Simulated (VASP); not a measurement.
# AlCo (CsCl type) (Pm-3m) in VASP: a series of runs

The runs below take AlCo (CsCl type) through single point, with HSE06.

Program: VASP 6.6.1. These are calculated values, not measurements. Logs are shortened: lines on timing, memory, paths and dates and some standing lists are left out, and cuts for length are marked.

### 1 The cell of the first run

Symmetry: Pm-3m, No. 221, cubic system. Conventional cell: a = 2.888 Å, b = 2.888 Å, c = 2.888 Å, α = 90.00°, β = 90.00°, γ = 90.00°. Within 3.3 Å of Co (site symmetry m-3m) lie 8 Al at 2.50 Å and 6 Co at 2.89 Å. Al (site symmetry m-3m) has 8 Co at 2.50 Å and 6 Al at 2.89 Å within 3.3 Å.

### 2 Single point, HSE06

Contents of POSCAR:

```
AlCo
1.0
    2.8875043009      0.0000000000      0.0000000000
    0.0000000000      2.8875043009      0.0000000000
    0.0000000000      0.0000000000      2.8875043009
Co Al
1 1
Direct
    0.0000000000      0.0000000000      0.0000000000
    0.5000000000      0.5000000000      0.5000000000
```

Contents of INCAR.step1:

```
SYSTEM = AlCo
PREC = Accurate
ENCUT = 510
EDIFF = 1E-5
ISMEAR = -1
SIGMA = 0.1
LREAL = .False.
LASPH = .True.
NELM = 120
ALGO = Normal
ISIF = 2
LWAVE = .True.
LCHARG = .False.
NBANDS = 17
GGA = PE
GGA_COMPAT = .False.
```

Contents of INCAR.step2:

```
SYSTEM = AlCo
PREC = Accurate
ENCUT = 510
EDIFF = 1E-6
ISMEAR = -1
SIGMA = 0.1
LREAL = .False.
LASPH = .True.
NELM = 120
ALGO = Normal
ISIF = 2
LWAVE = .False.
LCHARG = .False.
GGA = PE
LHFCALC = .True.
HFSCREEN = 0.2079
PRECFOCK = Normal
NBANDS = 17
ISTART = 1
GGA_COMPAT = .False.
```

Contents of KPOINTS:

```
Automatic mesh
0
Gamma
  4 4 4
  0 0 0
```

Potentials or basis: VASP PAW PBE potentials, release 64 (Co_sv, Al).

On the command line:

```sh
cat potpaw_PBE.64/Co_sv/POTCAR potpaw_PBE.64/Al/POTCAR > POTCAR
cp INCAR.step1 INCAR
mpirun -np 1 vasp_std > vasp.out
cp INCAR.step2 INCAR
mpirun -np 1 vasp_std > vasp.out
```

OUTCAR:

```text
SYSTEM = AlCo
   PREC = Accurate
   ENCUT = 510
   EDIFF = 1E-6
   ISMEAR = -1
   LREAL = .False.
   LASPH = .True.
   NELM = 120
   ISIF = 2
   GGA = PE
   LHFCALC = .True.
   HFSCREEN = 0.2079
   PRECFOCK = Normal
   ISTART = 1

 ion  position               nearest neighbor table
   1  0.000  0.000  0.000-   2 2.50   2 2.50   2 2.50   2 2.50   2 2.50   2 2.50   2 2.50   2 2.50

   2  0.500  0.500  0.500-   1 2.50   1 2.50   1 2.50   1 2.50   1 2.50   1 2.50   1 2.50   1 2.50

  LATTYP: Found a simple cubic cell.
 ALAT       =     2.8875043009

  Lattice vectors:

 A1 = (   2.8875043009,   0.0000000000,   0.0000000000)
 A2 = (   0.0000000000,   2.8875043009,   0.0000000000)
 A3 = (   0.0000000000,   0.0000000000,   2.8875043009)

Analysis of symmetry for initial positions (statically):
=====================================================================
 Subroutine PRICEL returns:
 Original cell was already a primitive cell.

 Routine SETGRP: Setting up the symmetry group for a
 simple cubic supercell.

 Subroutine GETGRP returns: Found 48 space group operations
 (whereof 48 operations were pure point group operations)
 out of a pool of 48 trial point group operations.

The static configuration has the point symmetry O_h .

Analysis of symmetry for dynamics (positions and initial velocities):
=====================================================================
 Subroutine PRICEL returns:
 Original cell was already a primitive cell.

 Routine SETGRP: Setting up the symmetry group for a
 simple cubic supercell.

 Subroutine GETGRP returns: Found 48 space group operations
 (whereof 48 operations were pure point group operations)
 out of a pool of 48 trial point group operations.

The dynamic configuration has the point symmetry O_h .

 Subroutine INISYM returns: Found 48 space group operations
 (whereof 48 operations are pure point group operations),
 and found     1 'primitive' translations

----------------------------------------------------------------------------------------

                                     Primitive cell

  volume of cell :      24.0751

  direct lattice vectors                    reciprocal lattice vectors
     2.887504301  0.000000000  0.000000000     0.346319830  0.000000000  0.000000000
     0.000000000  2.887504301  0.000000000     0.000000000  0.346319830  0.000000000
     0.000000000  0.000000000  2.887504301     0.000000000  0.000000000  0.346319830

  length of vectors
     2.887504301  2.887504301  2.887504301     0.346319830  0.346319830  0.346319830

  position of ions in fractional coordinates (direct lattice)
     0.000000000  0.000000000  0.000000000
     0.500000000  0.500000000  0.500000000

  ion indices of the primitive-cell ions
   primitive index   ion index
                 1           1
                 2           2

----------------------------------------------------------------------------------------

 KPOINTS: Automatic mesh

Automatic generation of k-mesh.
 Grid dimensions read from file:
 generate k-points for:    4    4    4

 Generating k-lattice:

  Cartesian coordinates                     Fractional coordinates (reciprocal lattice)
     0.086579958  0.000000000  0.000000000     0.250000000  0.000000000  0.000000000
     0.000000000  0.086579958  0.000000000     0.000000000  0.250000000  0.000000000
     0.000000000  0.000000000  0.086579958     0.000000000  0.000000000  0.250000000

  Length of vectors
     0.086579958  0.086579958  0.086579958

  Shift w.r.t. Gamma in fractional coordinates (k-lattice)
     0.000000000  0.000000000  0.000000000

 Subroutine IBZKPT returns following result:
 ===========================================

 Found     10 irreducible k-points:

 Following reciprocal coordinates:
            Coordinates               Weight
  0.000000  0.000000  0.000000      1.000000
  0.250000  0.000000  0.000000      6.000000
  0.500000  0.000000  0.000000      3.000000
  0.250000  0.250000  0.000000     12.000000
  0.500000  0.250000  0.000000     12.000000
  0.500000  0.500000  0.000000      3.000000
  0.250000  0.250000  0.250000      8.000000
  0.500000  0.250000  0.250000     12.000000
  0.500000  0.500000  0.250000      6.000000
  0.500000  0.500000  0.500000      1.000000
   k-points           NKPTS =     10   k-points in BZ     NKDIM =     64   number of bands    NBANDS=     17
   number of dos      NEDOS =    301   number of ions     NIONS =      2
   total plane-waves  NPLWV =  13824
   dimension x,y,z NGX =    24 NGY =   24 NGZ =   24
   dimension x,y,z NGXF=    48 NGYF=   48 NGZF=   48
   ions per type =               1   1
   NGX,Y,Z   is equivalent  to a cutoff of  13.82, 13.82, 13.82 a.u.
   NGXF,Y,Z  is equivalent  to a cutoff of  27.64, 27.64, 27.64 a.u.
 SYSTEM =  AlCo
   PREC   = accura    normal or accurate (medium, high low for compatibility)
   ISTART =      1    job   : 0-new  1-cont  2-samecut
   ICHARG =      0    charge: 1-file 2-atom 10-const
   ISPIN  =      1    spin polarized calculation?
   LNONCOLLINEAR =      F non collinear calculations
   LSORBIT =      F    spin-orbit coupling
   LASPH  =      T    aspherical Exc in radial PAW
   ENCUT  =  510.0 eV  37.48 Ry    6.12 a.u.   5.32  5.32  5.32*2*pi/ulx,y,z
   NELM   =    120;   NELMIN=  2; NELMDL=  0     # of ELM steps
   EDIFF  = 0.1E-05   stopping-criterion for ELM
   LREAL  =      F    real-space projection
   EDIFFG = 0.1E-04   stopping-criterion for IOM
   NSW    =      0    number of steps for IOM
   IBRION =     -1    ionic relax: 0-MD 1-quasi-New 2-CG
   NFREE  =      0    steps in history (QN), initial steepest desc. (CG)
   ISIF   =      2    stress and relaxation
   ISYM   =      3    0-nonsym 1-usesym 2-fastsym
   POTIM  = 0.5000    time-step for ionic-motion
   TEBEG  =    0.0;   TEEND  =   0.0 temperature during run
   PSTRESS=    0.0 pullay stress
   NELECT =      20.0000    total number of electrons
   NUPDOWN=      -1.0000    fix difference up-down
   EMIN   =  10.00;   EMAX   =-10.00  energy-range for DOS
   EFERMI =   0.00;   METHOD = LEGACY
   ISMEAR =    -1;   SIGMA  =   0.10  broadening in eV -4-tet -1-fermi 0-gaus
   EFERMI_NEDOS =   21; number of points for ismear=-14 and -15
   IALGO  =     38    algorithm
   IMIX   =      1    mixing-type and parameters
     AMIX     =   0.40;   BMIX     =  1.00
     AMIX_MAG =   1.60;   BMIX_MAG =  1.00
  volume/ion in A,a.u.               =      12.04        81.23
  Fermi-wavevector in a.u.,A,eV,Ry     =   1.538965  2.908223 32.224236  2.368415
  Thomas-Fermi vector in A             =   2.645260
   LORBIT       =      0    0 simple, 1 ext, 2 COOP (PROOUT), +10 PAW based schemes
   GGA     = PE    functional components
   LHFCALC =     T    Hartree Fock is set to
   PRECFOCK=normal    Normal, Fast or Accurate (Low or Medium for compatibility)
   ENCUT4O =  -1.0   cutoff for four orbital integrals eV
   NKREDX  =     1    reduce k-point grid by
   NKREDY  =     1    reduce k-point grid by
   NKREDZ  =     1    reduce k-point grid by
   AEXX    =    0.2500 exact exchange contribution
   HFSCREEN=    0.2079 screening length (either q_TF or 0.3 A-1)
   HFSCREENC=   0.2079 screening length for correlation (either q_TF or 0.3 A-1)
   ENCUTFOCK=  -1.0 apply spherical cutoff to Coloumb kernel
   IVDW    =     0    specifies the selected vdW correction
   LEPSILON=     F    determine dielectric tensor
   LRPA    =     F    only Hartree local field effects (RPA)
 non-spin polarized calculation
  energy-cutoff  :      510.00
  volume of cell :       24.08
 maximum number of plane-waves:       647
 NGX is ok and might be reduce to    24
  NGX = 16; NGY = 16; NGZ = 16

 number of electron      20.0000021 magnetization

 Free energy of the ion-electron system (eV)
  ---------------------------------------------------
  ext. energy  EPLUGINS =         0.00000000
  ---------------------------------------------------
  free energy    TOTEN  =       -14.10199699 eV

  energy without entropy =      -14.07437395  energy(sigma->0) =      -14.08818547

 E-fermi :  10.7004     XC(G=0): -10.0309

 val. band max:       10.3607074273   @ k =   0.5000   0.5000   0.2500
 cond. band min:      10.7365808401   @ k =   0.5000   0.5000   0.5000
 fundamental gap:      0.3758734128
 Fermi energy:        10.7003600344

 k-point     1 :       0.0000    0.0000    0.0000
  band No.  band energies     occupation
      1     -90.0113      2.00000
      2     -51.6552      2.00000
      3     -51.6552      2.00000
      4     -51.6552      2.00000
      5      -1.5332      2.00000
      6       7.2362      2.00000
[... 9 lines left out ...]
     16      26.4014      0.00000
     17      33.3237      0.00000

 k-point     2 :       0.2500    0.0000    0.0000
  band No.  band energies     occupation
      1     -90.0096      2.00000
      2     -51.6820      2.00000
      3     -51.6552      2.00000
      4     -51.6552      2.00000
      5      -0.2652      2.00000
      6       6.7551      2.00000
[... 9 lines left out ...]
     16      27.7681      0.00000
     17      27.7681      0.00000

 k-point     3 :       0.5000    0.0000    0.0000
  band No.  band energies     occupation
      1     -90.0079      2.00000
      2     -51.7084      2.00000
      3     -51.6544      2.00000
      4     -51.6544      2.00000
      5       3.1246      2.00000
      6       3.3179      2.00000
[... 9 lines left out ...]
     16      22.9276      0.00000
     17      26.2231      0.00000

 k-point     4 :       0.2500    0.2500    0.0000
  band No.  band energies     occupation
      1     -90.0079      2.00000
      2     -51.6815      2.00000
      3     -51.6803      2.00000
      4     -51.6543      2.00000
      5       0.9307      2.00000
      6       6.6722      2.00000
[... 9 lines left out ...]
     16      28.1927      0.00000
     17      28.1990      0.00000
[... 63 lines left out ...]
      1     -90.0044      2.00000
      2     -51.7079      2.00000
      3     -51.6804      2.00000
      4     -51.6792      2.00000
      5       4.1725      2.00000
      6       5.4324      2.00000
[... 9 lines left out ...]
     16      24.3992      0.00000
     17      28.6073      0.00000

 k-point     9 :       0.5000    0.5000    0.2500
  band No.  band energies     occupation
      1     -90.0026      2.00000
      2     -51.7081      2.00000
      3     -51.7081      2.00000
      4     -51.6791      2.00000
      5       4.7732      2.00000
      6       5.9952      2.00000
[... 9 lines left out ...]
     16      20.3295      0.00000
     17      24.4446      0.00000

 k-point    10 :       0.5000    0.5000    0.5000
  band No.  band energies     occupation
      1     -90.0007      2.00000
      2     -51.7077      2.00000
      3     -51.7077      2.00000
      4     -51.7077      2.00000
      5       5.4328      2.00000
      6       5.4329      2.00000
[... 9 lines left out ...]
     16      16.0441      0.00000
     17      20.6330      0.00000

------------------------ aborting loop because EDIFF is reached ----------------------------------------

  FORCE on cell =-STRESS in cart. coord.  units (eV):
  Direction    XX          YY          ZZ          XY          YZ          ZX
  --------------------------------------------------------------------------------------
  -------------------------------------------------------------------------------------
  Total       -2.0943479     -2.0943479     -2.0943479     -0.0000000     -0.0000000     -0.0000000
  in kB     -139.3771191   -139.3771191   -139.3771191     -0.0000000     -0.0000000     -0.0000000
  external PRESSURE =    -139.3771191 kB  Pullay stress =       0.0000000 kB

 VOLUME and BASIS-vectors are now :
 -----------------------------------------------------------------------------
  energy-cutoff  :      510.00
  volume of cell :       24.08
      direct lattice vectors                 reciprocal lattice vectors
     2.887504301  0.000000000  0.000000000     0.346319830  0.000000000  0.000000000
     0.000000000  2.887504301  0.000000000     0.000000000  0.346319830  0.000000000
     0.000000000  0.000000000  2.887504301     0.000000000  0.000000000  0.346319830

 POSITION                                       TOTAL-FORCE (eV/Angst)
 -----------------------------------------------------------------------------------
      0.00000      0.00000      0.00000         0.000000      0.000000      0.000000
      1.44375      1.44375      1.44375         0.000000      0.000000      0.000000
 -----------------------------------------------------------------------------------
    total drift:                               -0.000005     -0.000005     -0.000005

  FREE ENERGIE OF THE ION-ELECTRON SYSTEM (eV)
  ---------------------------------------------------
  free  energy   TOTEN  =       -14.1019969918 eV

  energy  without entropy=      -14.0743739502  energy(sigma->0) =      -14.08818547
```

It took 2.4 min on 1 thread of Intel Xeon 6975P-C (Granite Rapids), shared host; peak memory 0.24 GiB.

Results:

```yaml
Free_energy: -14.1020 eV
Pressure: -13.9 GPa
Band_gap_on_the_k_mesh: zero (bands 10 and 11 overlap by 2.50 eV)
```

Caveat: the k points lie up to 0.54 Å⁻¹ apart, too coarse for converged energies and pressures of a metal; the PAW data sets were made with another functional, which shifts forces and pressure a little; the run has no spin polarisation. Spin polarisation is off, so any magnetic state and its effect on volume and gap are missing.

### 3 Single point, HSE06

This run uses another cell than the first one, of 11.69 Å³/atom.

Contents of POSCAR:

```
AlCo
1.0
    2.8594685081      0.0000000000      0.0000000000
    0.0000000000      2.8594685081      0.0000000000
    0.0000000000      0.0000000000      2.8594685081
Co Al
1 1
Direct
    0.0000000000      0.0000000000      0.0000000000
    0.5000000000      0.5000000000      0.5000000000
```

Contents of INCAR.step1:

```
SYSTEM = AlCo
ALGO     = Normal         ! electronic algorithm
EDIFF    = 1E-5           ! SCF threshold, eV
ENCUT    = 510            ! plane-wave cutoff, eV
GGA      = PE             ! functional
GGA_COMPAT= .FALSE.      
ISIF     = 2              ! what is computed and relaxed
ISMEAR   = -1             ! smearing method
LASPH    = .TRUE.         ! aspherical terms in the spheres
LCHARG   = .FALSE.        ! write CHGCAR
LREAL    = .FALSE.        ! projectors in reciprocal space
LWAVE    = .TRUE.         ! write WAVECAR
NBANDS   = 17             ! bands
NELM     = 120            ! most SCF steps
PREC     = Accurate       ! precision mode
SIGMA    = 0.1            ! smearing width, eV
```

Contents of INCAR.step2:

```
SYSTEM = AlCo
ALGO     = Normal         ! electronic algorithm
EDIFF    = 1E-6           ! SCF threshold, eV
ENCUT    = 510            ! plane-wave cutoff, eV
GGA      = PE             ! functional
GGA_COMPAT= .FALSE.      
HFSCREEN = 0.2079         ! screening, 1/A
ISIF     = 2              ! what is computed and relaxed
ISMEAR   = -1             ! smearing method
ISTART   = 1            
LASPH    = .TRUE.         ! aspherical terms in the spheres
LCHARG   = .FALSE.        ! write CHGCAR
LHFCALC  = .TRUE.         ! exact exchange
LREAL    = .FALSE.        ! projectors in reciprocal space
LWAVE    = .FALSE.        ! write WAVECAR
NBANDS   = 17             ! bands
NELM     = 120            ! most SCF steps
PREC     = Accurate       ! precision mode
PRECFOCK = Normal       
SIGMA    = 0.1            ! smearing width, eV
```

Contents of KPOINTS:

```
k-points
0
G
  4 4 4
  0 0 0
```

Potentials or basis: VASP PAW PBE potentials, release 64 (Co_sv, Al).

On the command line:

```sh
cat potpaw_PBE.64/Co_sv/POTCAR potpaw_PBE.64/Al/POTCAR > POTCAR
cp INCAR.step1 INCAR
mpirun -np 1 vasp_std > vasp.out
cp INCAR.step2 INCAR
mpirun -np 1 vasp_std > vasp.out
```

Run time: 2.3 min. Hardware: 1 thread of Intel Xeon Platinum 8488C (Sapphire Rapids), shared host; peak memory 0.24 GiB.

The run converged. Its results:

* Free energy: -14.1483 eV
* Pressure: -9.4 GPa
* Band gap on the k mesh: zero (bands 10 and 11 overlap by 2.51 eV)

Levels at points of the mesh, in eV from the Fermi level:
| k point | band 6 | band 7 | band 8 | band 9 | band 10 | band 11 | band 12 | band 13 | band 14 | band 15 |
| --- | --- | --- | --- | --- | --- | --- | --- | --- | --- | --- |
| (0.00, 0.00, 0.00) | -3.61 | -3.61 | -2.42 | -2.42 | -2.42 | 6.65 | 6.65 | 6.65 | 9.86 | 9.86 |
| (0.50, 0.00, 0.00) | -7.54 | -3.30 | -3.30 | -2.96 | -2.32 | 0.72 | 9.23 | 11.60 | 11.60 | 12.57 |
| (0.50, 0.50, 0.00) | -3.68 | -3.14 | -3.14 | -3.09 | -3.09 | 0.12 | 3.20 | 3.40 | 13.73 | 16.79 |
| (0.50, 0.50, 0.50) | -5.41 | -5.41 | 0.04 | 0.04 | 2.60 | 2.60 | 2.60 | 4.69 | 5.52 | 5.52 |

Caveat: the k points lie up to 0.55 Å⁻¹ apart, too coarse for converged energies and pressures of a metal; the PAW data sets were made with another functional, which shifts forces and pressure a little; the run has no spin polarisation. Spin polarisation is off, so any magnetic state and its effect on volume and gap are missing.

### 4 Single point, HSE06

This run uses another cell than the first one, of 11.00 Å³/atom.

Contents of POSCAR:

```
AlCo
1.0
    2.8016855816      0.0000000000      0.0000000000
    0.0000000000      2.8016855816      0.0000000000
    0.0000000000      0.0000000000      2.8016855816
Co Al
1 1
Direct
    0.0000000000      0.0000000000      0.0000000000
    0.5000000000      0.5000000000      0.5000000000
```

Contents of INCAR.step1:

```
PREC = Accurate ; ENCUT = 510
EDIFF = 1E-5 ; ISMEAR = -1
SIGMA = 0.1 ; LREAL = F
LASPH = T ; NELM = 120
ALGO = Normal ; ISIF = 2
LWAVE = T ; NBANDS = 17
GGA = PE ; GGA_COMPAT = F
```

Contents of INCAR.step2:

```
PREC = Accurate ; ENCUT = 510
EDIFF = 1E-6 ; ISMEAR = -1
SIGMA = 0.1 ; LREAL = F
LASPH = T ; NELM = 120
ALGO = Normal ; ISIF = 2
LWAVE = F ; LCHARG = T
GGA = PE ; LHFCALC = T
HFSCREEN = 0.2079 ; PRECFOCK = Normal
LELF = T ; LVHAR = T
NBANDS = 17 ; ISTART = 1
GGA_COMPAT = F
```

Contents of KPOINTS:

```
regular mesh
0
Gamma
  4 4 4
```

On the command line:

```sh
cat potpaw_PBE.64/Co_sv/POTCAR potpaw_PBE.64/Al/POTCAR > POTCAR
cp INCAR.step1 INCAR
mpirun -np 1 vasp_std > vasp.out
cp INCAR.step2 INCAR
mpirun -np 1 vasp_std > vasp.out
```

Run time: 99 s. Hardware: 1 thread of Intel Xeon 6975P-C (Granite Rapids), shared host; peak memory 0.24 GiB.

Results (log left out):

| Quantity | Value |
| --- | --- |
| Free energy | -14.1733 eV |
| Pressure | 2.0 GPa |
| Band gap on the k mesh | zero (bands 10 and 11 overlap by 2.54 eV) |

Levels at points of the mesh, in eV from the Fermi level:
| k point | band 7 | band 8 | band 9 | band 10 | band 11 | band 12 | band 13 | band 14 |
| --- | --- | --- | --- | --- | --- | --- | --- | --- |
| (0.00, 0.00, 0.00) | -3.92 | -2.49 | -2.49 | -2.49 | 7.02 | 7.02 | 7.02 | 10.18 |
| (0.50, 0.00, 0.00) | -3.44 | -3.44 | -3.21 | -2.37 | 0.79 | 9.35 | 12.01 | 12.01 |
| (0.50, 0.50, 0.00) | -3.27 | -3.27 | -3.23 | -3.23 | 0.12 | 3.44 | 3.84 | 14.51 |
| (0.50, 0.50, 0.50) | -5.71 | 0.04 | 0.04 | 2.62 | 2.62 | 2.62 | 5.34 | 5.92 |

Caveat: the k points lie up to 0.56 Å⁻¹ apart, too coarse for converged energies and pressures of a metal; the PAW data sets were made with another functional, which shifts forces and pressure a little; the run has no spin polarisation. Spin polarisation is off, so any magnetic state and its effect on volume and gap are missing.

[end of part 1 of 2]

The gap in the log of VASP goes by the Fermi energy; the results here count the filled bands.